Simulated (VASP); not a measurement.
Input of a VASP 6.6.1 run:

INCAR

```
ALGO     = Normal         # electronic algorithm
EDIFF    = 1E-6           # SCF threshold, eV
ENCUT    = 1340           # plane-wave cutoff, eV
GGA      = PE             # functional
GGA_COMPAT= F            
ISIF     = 2              # what is computed and relaxed
ISMEAR   = -1             # smearing method
LASPH    = T              # aspherical terms in the spheres
LCHARG   = F              # write CHGCAR
LREAL    = F              # projectors in reciprocal space
LWAVE    = F              # write WAVECAR
NBANDS   = 26             # bands
NELM     = 120            # most SCF steps
PREC     = Accurate       # precision mode
SIGMA    = 0.08           # smearing width, eV
```

Contents of KPOINTS:

```
k-points
0
Gamma
  11 11 7
```

POSCAR

```
ZnO
1.0
    2.9569815291      0.0000000000      0.0000000000
   -1.4784907646      2.5608211227      0.0000000000
    0.0000000000      0.0000000000      5.1083085340
Zn O
2 2
Direct
    0.0000000000      0.0000000000      0.0000000000
    0.0000000000      0.0000000000      0.5000000000
    0.3333333333      0.6666666667      0.2500000000
    0.6666666667      0.3333333333      0.7500000000
```

Potentials or basis: VASP PAW PBE potentials, release 64 (Zn, O_h).

Command:

```bash
$ cat potpaw_PBE.64/Zn/POTCAR potpaw_PBE.64/O_h/POTCAR > POTCAR
$ mpirun -np 1 vasp_std > vasp.out
```

Task: Estimate the pressure.

Result: 12.4 GPa.

Task: Estimate the band gap on the k mesh.

Result: 0.81 eV.

Stress tensor (GPa, compression positive):
```
12.29  0.00  0.00
 0.00 12.29  0.00
 0.00  0.00 12.51
```

Caveat: the cell stands under pressure.

Time and hardware: the PBE single point behind this (4 atoms in its input) took 4 min of wall time on one MPI rank of Intel Xeon Platinum 8259CL (Skylake/Cascade Lake). The host was shared with other jobs, which can slow a run.
